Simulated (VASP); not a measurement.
# SiC4 (I4/m) in VASP: relaxation of cell and atoms with PBE

Aim: the relaxation of cell and atoms of SiC4 with PBE.

All numbers are computed with VASP 6.6.1; they aren't measurements. Logs are shortened: lines on timing, memory, paths and dates and some standing lists are left out, and cuts for length are marked.

**1. The cell of the first run**

It takes space group I4/m (No. 87, tetragonal). Conventional cell: a = 5.945 Å, b = 5.945 Å, c = 3.760 Å, α = 90.00°, β = 90.00°, γ = 90.00°. Si (site symmetry 4/m) has 12 C at 2.66 Å within 3.5 Å. C (site symmetry m) has 9 C at 2.66 Å and 3 Si at 2.66 Å within 3.5 Å.

**2. Relaxation of cell and atoms, PBE**

INCAR

```
  ALGO = Normal
  EDIFF = 1E-7
  EDIFFG = -0.04
  ENCUT = 800
  GGA = PE
  GGA_COMPAT = F
  IBRION = 2
  ISIF = 3
  ISMEAR = 0
  KPAR = 8
  LASPH = T
  LCHARG = F
  LREAL = F
  LWAVE = F
  NELM = 120
  NELMIN = 4
  NSW = 90
  PREC = Accurate
  SIGMA = 0.1
```

KPOINTS

```
k-points
0
Gamma
  6 6 6
```

POSCAR

```
SiC4
1.0
   -2.9726274300      2.9726274300      1.8800546600
    2.9726274300     -2.9726274300      1.8800546600
    2.9726274300      2.9726274300     -1.8800546600
Si C
1 4
Direct
    0.0000000000      0.0000000000      0.0000000000
    0.6000000000      0.8000000000      0.4000000000
    0.4000000000      0.2000000000      0.6000000000
    0.8000000000      0.4000000000      0.2000000000
    0.2000000000      0.6000000000      0.8000000000
```

Potentials or basis: VASP PAW PBE potentials, release 64 (Si, C).

Run with:

```
cat potpaw_PBE.64/Si/POTCAR potpaw_PBE.64/C/POTCAR > POTCAR
mpirun -np 8 vasp_std > vasp.out
```

OUTCAR:

```text
EDIFF = 1E-7
   EDIFFG = -0.04
   ENCUT = 800
   GGA = PE
   IBRION = 2
   ISIF = 3
   ISMEAR = 0
   LASPH = T
   LREAL = F
   NELM = 120
   NELMIN = 4
   NSW = 90
   PREC = Accurate

 ion  position               nearest neighbor table
   1  0.000  0.000  0.000-
   2  0.600  0.800  0.400-
   3  0.400  0.200  0.600-
   4  0.800  0.400  0.200-
   5  0.200  0.600  0.800-

  LATTYP: Found a body centered tetragonal cell.
 ALAT       =     5.9452548600
 C/A-ratio  =     0.6324555311

  Lattice vectors:

 A1 = (  -2.9726274300,   2.9726274300,   1.8800546600)
 A2 = (   2.9726274300,  -2.9726274300,   1.8800546600)
 A3 = (   2.9726274300,   2.9726274300,  -1.8800546600)

Analysis of symmetry for initial positions (statically):
=====================================================================
 Subroutine PRICEL returns:
 Original cell was already a primitive cell.

 Routine SETGRP: Setting up the symmetry group for a
 body centered tetragonal supercell.

 Subroutine GETGRP returns: Found  8 space group operations
 (whereof  8 operations were pure point group operations)
 out of a pool of 16 trial point group operations.

The static configuration has the point symmetry C_4h.

Analysis of symmetry for dynamics (positions and initial velocities):
=====================================================================
 Subroutine PRICEL returns:
 Original cell was already a primitive cell.

 Routine SETGRP: Setting up the symmetry group for a
 body centered tetragonal supercell.

 Subroutine GETGRP returns: Found  8 space group operations
 (whereof  8 operations were pure point group operations)
 out of a pool of 16 trial point group operations.

The dynamic configuration has the point symmetry C_4h.

 Subroutine INISYM returns: Found  8 space group operations
 (whereof  8 operations are pure point group operations),
 and found     1 'primitive' translations

----------------------------------------------------------------------------------------

                                     Primitive cell

  volume of cell :      66.4525

  direct lattice vectors                    reciprocal lattice vectors
    -2.972627430  2.972627430  1.880054660     0.000000000  0.168201368  0.265949714
     2.972627430 -2.972627430  1.880054660     0.168201368  0.000000000  0.265949714
     2.972627430  2.972627430 -1.880054660     0.168201368  0.168201368  0.000000000

  length of vectors
     4.605174611  4.605174611  4.605174611     0.314675946  0.314675946  0.237872656

  position of ions in fractional coordinates (direct lattice)
     0.000000000  0.000000000  0.000000000
     0.600000000  0.800000000  0.400000000
     0.400000000  0.200000000  0.600000000
     0.800000000  0.400000000  0.200000000
     0.200000000  0.600000000  0.800000000

  ion indices of the primitive-cell ions
   primitive index   ion index
                 1           1
                 2           2
                 3           3
                 4           4
                 5           5

----------------------------------------------------------------------------------------

 KPOINTS: k-points

Automatic generation of k-mesh.
 Grid dimensions read from file:
 generate k-points for:    6    6    6

 Generating k-lattice:

  Cartesian coordinates                     Fractional coordinates (reciprocal lattice)
     0.000000000  0.028033561  0.044324952     0.166666667  0.000000000  0.000000000
     0.028033561  0.000000000  0.044324952     0.000000000  0.166666667  0.000000000
     0.028033561  0.028033561  0.000000000     0.000000000  0.000000000  0.166666667

  Length of vectors
     0.052445991  0.052445991  0.039645443

  Shift w.r.t. Gamma in fractional coordinates (k-lattice)
     0.000000000  0.000000000  0.000000000

 Subroutine IBZKPT returns following result:
 ===========================================

 Found     36 irreducible k-points:

 Following reciprocal coordinates:
            Coordinates               Weight
  0.000000  0.000000  0.000000      1.000000
  0.166667  0.000000 -0.000000      8.000000
  0.333333  0.000000 -0.000000      8.000000
  0.500000  0.000000 -0.000000      4.000000
  0.166667  0.166667 -0.000000      8.000000
  0.333333  0.166667 -0.000000      8.000000
[... 16 lines left out ...]
 -0.333333  0.333333 -0.166667      4.000000
 -0.166667  0.333333  0.166667      8.000000
 [... further k-points ...]
   k-points           NKPTS =     36   k-points in BZ     NKDIM =     36   number of bands    NBANDS=     14
   number of dos      NEDOS =    301   number of ions     NIONS =      5
   total plane-waves  NPLWV =  74088
   dimension x,y,z NGX =    42 NGY =   42 NGZ =   42
   dimension x,y,z NGXF=    84 NGYF=   84 NGZF=   84
   ions per type =               1   4
   NGX,Y,Z   is equivalent  to a cutoff of  15.16, 15.16, 15.16 a.u.
   NGXF,Y,Z  is equivalent  to a cutoff of  30.32, 30.32, 30.32 a.u.
 SYSTEM =  unknown system
   PREC   = accura    normal or accurate (medium, high low for compatibility)
   ISTART =      0    job   : 0-new  1-cont  2-samecut
   ICHARG =      2    charge: 1-file 2-atom 10-const
   ISPIN  =      1    spin polarized calculation?
   LNONCOLLINEAR =      F non collinear calculations
   LSORBIT =      F    spin-orbit coupling
   LASPH  =      T    aspherical Exc in radial PAW
   ENCUT  =  800.0 eV  58.80 Ry    7.67 a.u.  10.62 10.62 10.62*2*pi/ulx,y,z
   NELM   =    120;   NELMIN=  4; NELMDL= -5     # of ELM steps
   EDIFF  = 0.1E-06   stopping-criterion for ELM
   LREAL  =      F    real-space projection
   EDIFFG = -.4E-01   stopping-criterion for IOM
   NSW    =     90    number of steps for IOM
   IBRION =      2    ionic relax: 0-MD 1-quasi-New 2-CG
   NFREE  =      1    steps in history (QN), initial steepest desc. (CG)
   ISIF   =      3    stress and relaxation
   ISYM   =      2    0-nonsym 1-usesym 2-fastsym
   POTIM  = 0.5000    time-step for ionic-motion
   TEBEG  =    0.0;   TEEND  =   0.0 temperature during run
   PSTRESS=    0.0 pullay stress
   NELECT =      20.0000    total number of electrons
   NUPDOWN=      -1.0000    fix difference up-down
   EMIN   =  10.00;   EMAX   =-10.00  energy-range for DOS
   EFERMI =   0.00;   METHOD = LEGACY
   ISMEAR =     0;   SIGMA  =   0.10  broadening in eV -4-tet -1-fermi 0-gaus
   EFERMI_NEDOS =   21; number of points for ismear=-14 and -15
   IALGO  =     38    algorithm
   IMIX   =      4    mixing-type and parameters
     AMIX     =   0.40;   BMIX     =  1.00
     AMIX_MAG =   1.60;   BMIX_MAG =  1.00
  volume/ion in A,a.u.               =      13.29        89.69
  Fermi-wavevector in a.u.,A,eV,Ry     =   1.097104  2.073225 16.376470  1.203637
  Thomas-Fermi vector in A             =   2.233458
   LORBIT       =      0    0 simple, 1 ext, 2 COOP (PROOUT), +10 PAW based schemes
   GGA     = PE    functional components
   LHFCALC =     F    Hartree Fock is set to
   AEXX    =    0.0000 exact exchange contribution
   IVDW    =     0    specifies the selected vdW correction
   LEPSILON=     F    determine dielectric tensor
   LRPA    =     F    only Hartree local field effects (RPA)
 conjugate gradient relaxation of ions
 non-spin polarized calculation
 Gauss-broadening in eV      SIGMA  =   0.10
  energy-cutoff  :      800.00
  volume of cell :       66.45
 maximum number of plane-waves:      3445
   NGX = 21   NGY = 21   NGZ = 21

--------------------------------------- Ionic step        1  -------------------------------------------

 number of electron      20.0000000 magnetization

 Free energy of the ion-electron system (eV)
  ---------------------------------------------------
  ext. energy  EPLUGINS =         0.00000000
  ---------------------------------------------------
  free energy    TOTEN  =       -21.66179582 eV

  energy without entropy =      -21.64885510  energy(sigma->0) =      -21.65532546

 E-fermi :   3.5468     XC(G=0): -10.3187

 val. band max:        3.5430440040   @ k =  -0.3333   0.5000  -0.0000
 cond. band min:       3.5681079233   @ k =  -0.1667  -0.3333   0.0000
 fundamental gap:      0.0250639193
 Fermi energy:         3.5468114161

 k-point     1 :       0.0000    0.0000    0.0000
  band No.  band energies     occupation
      1      -9.7038      2.00000
      2      -4.1336      2.00000
      3      -4.0932      2.00000
      4      -4.0932      2.00000
      5      -1.4360      2.00000
      6       1.4733      2.00000
      7       1.4832      2.00000
      8       1.4832      2.00000
      9       2.6220      2.00000
     10       2.6220      2.00000
     11       2.8037      2.00000
     12       2.9816      2.00000
[... 908 lines left out ...]
  band No.  band energies     occupation
      1      -7.2904      2.00000
      2      -2.6605      2.00000
      3      -0.5278      2.00000
      4       0.0039      2.00000
      5       3.3799      2.00000
      6       4.6263      2.00000
      7       6.1907      2.00000
      8       6.6715      2.00000
      9       8.2959      2.00000
     10       9.8522      1.99929
     11       9.9623      1.93223
     12      10.9733      0.00000
     13      12.9396      0.00000
     14      13.0363      0.00000

 [... further k-points ...]

[... ionic steps 4 to 52 ...]

--------------------------------------- Ionic step       53  -------------------------------------------

 number of electron      20.0000000 magnetization

------------------------ aborting loop because EDIFF is reached ----------------------------------------

  FORCE on cell =-STRESS in cart. coord.  units (eV):
  Direction    XX          YY          ZZ          XY          YZ          ZX
  --------------------------------------------------------------------------------------
  -------------------------------------------------------------------------------------
  Total       -0.0900101     -0.0900101     -0.1382754      0.0000000      0.0000000      0.0000000
  in kB       -2.9666685     -2.9666685     -4.5574559      0.0000000      0.0000000      0.0000000
  external PRESSURE =      -3.4969309 kB  Pullay stress =       0.0000000 kB
[... 63 lines left out ...]
  energy  without entropy=      -36.4818824961  energy(sigma->0) =      -36.48410167

--------------------------------------- Ionic step       55  -------------------------------------------

 number of electron      20.0000000 magnetization

 Free energy of the ion-electron system (eV)
  ---------------------------------------------------
  ext. energy  EPLUGINS =         0.00000000
  ---------------------------------------------------
  free energy    TOTEN  =       -36.48645637 eV

  energy without entropy =      -36.48199460  energy(sigma->0) =      -36.48422548

 E-fermi :   5.7882     XC(G=0): -10.9151

 val. band max:        5.6616024565   @ k =  -0.3333   0.3333   0.1667
 cond. band min:       5.8373719963   @ k =  -0.3333   0.5000   0.1667
 fundamental gap:      0.1757695398
 Fermi energy:         5.7882253198

 k-point     1 :       0.0000    0.0000    0.0000
  band No.  band energies     occupation
      1     -12.3719      2.00000
      2      -4.3576      2.00000
      3      -3.7336      2.00000
      4      -3.7336      2.00000
      5      -0.4179      2.00000
      6       2.1018      2.00000
      7       2.1072      2.00000
      8       2.1072      2.00000
      9       2.3314      2.00000
     10       4.5846      2.00000
     11       4.5846      2.00000
     12       7.6539      0.00000
[... 425 lines left out ...]
  FREE ENERGIE OF THE ION-ELECTRON SYSTEM (eV)
  ---------------------------------------------------
  free  energy   TOTEN  =       -36.4864563681 eV

  energy  without entropy=      -36.4819945951  energy(sigma->0) =      -36.48422548

 reached required accuracy - stopping structural energy minimisation
```

Run time: 11 min. Hardware: 8 MPI ranks of Intel Xeon Platinum 8488C (Sapphire Rapids), shared host; peak memory 0.36 GiB.

What came out:

```
Free energy                           : -36.4865 eV
Relaxed volume                        : 9.72 Å³/atom
Relaxed cell                          : a = 4.069 Å, b = 4.069 Å, c = 4.069 Å, α = 118.59°, β = 118.59°, γ = 92.45°
Space group after relaxing (to 0.1 Å) : I4/mmm (No. 139)
Energy gained by relaxing             : 2964.9 meV/atom
Ionic steps                           : 55
Pressure after relaxing               : 0.1 GPa
Band gap on the k mesh                : zero (bands 10 and 11 overlap by 3.56 eV)
```

Forces on the atoms (eV/Å):
```
Si   0.000  0.000  0.000
C    0.001 -0.002  0.000
C   -0.001  0.002  0.000
C    0.002  0.001  0.000
C   -0.002 -0.001  0.000
```

Step by step:
```csv
step,energy change (eV),largest force (eV/Å),pressure (GPa),volume (Å³)
1,0.0000,0.3510,-27.51,66.45
3,-3.5427,0.6100,-1.22,40.08
5,-3.6661,0.8461,1.04,39.31
7,-3.2827,3.7195,53.22,36.07
9,-4.2561,0.7533,23.24,37.08
11,-4.3521,0.5223,15.94,37.77
13,-4.2408,2.5927,20.24,40.54
15,-4.5706,1.3058,10.90,40.05
17,-4.8248,1.4145,-6.61,44.94
19,-5.5953,1.8178,-15.70,46.92
21,-5.4595,2.5422,-36.94,56.47
23,-6.7190,1.4169,-32.78,51.38
25,-7.4483,2.7199,-36.87,50.66
27,-8.7352,4.3432,-38.19,47.74
29,-10.7785,3.9320,-13.48,41.00
31,-11.5442,3.5681,-11.21,40.95
33,-13.0341,4.1528,31.51,38.71
35,-14.4066,0.8508,19.50,40.82
37,-14.6294,1.2142,8.44,42.60
39,-14.7476,0.0811,0.58,44.55
41,-14.7493,0.0454,0.71,44.59
43,-14.7647,0.0478,2.88,44.94
45,-14.7816,0.1486,5.76,45.41
47,-14.7872,0.1734,5.76,45.68
49,-14.7952,0.2703,5.87,46.75
51,-14.8196,0.2178,1.97,47.88
53,-14.8238,0.1882,-0.35,48.61
55,-14.8247,0.0021,0.11,48.59
```

Final structure:
```
CELL_PARAMETERS angstrom
-2.07740 2.07741 2.81472
2.07740 -2.07741 2.81472
2.07741 2.07740 -2.81472
ATOMIC_POSITIONS crystal
Si 0.00000 0.00000 0.00000
C 0.67721 0.67711 0.35432
C 0.32279 0.32289 0.64568
C 0.67711 0.32279 0.99990
C 0.32289 0.67721 0.00010
```

Caveat: the volume moved by over 15 % at a fixed basis, so the end points are rough.

The gap in the log of VASP goes by the Fermi energy; the results here count the filled bands.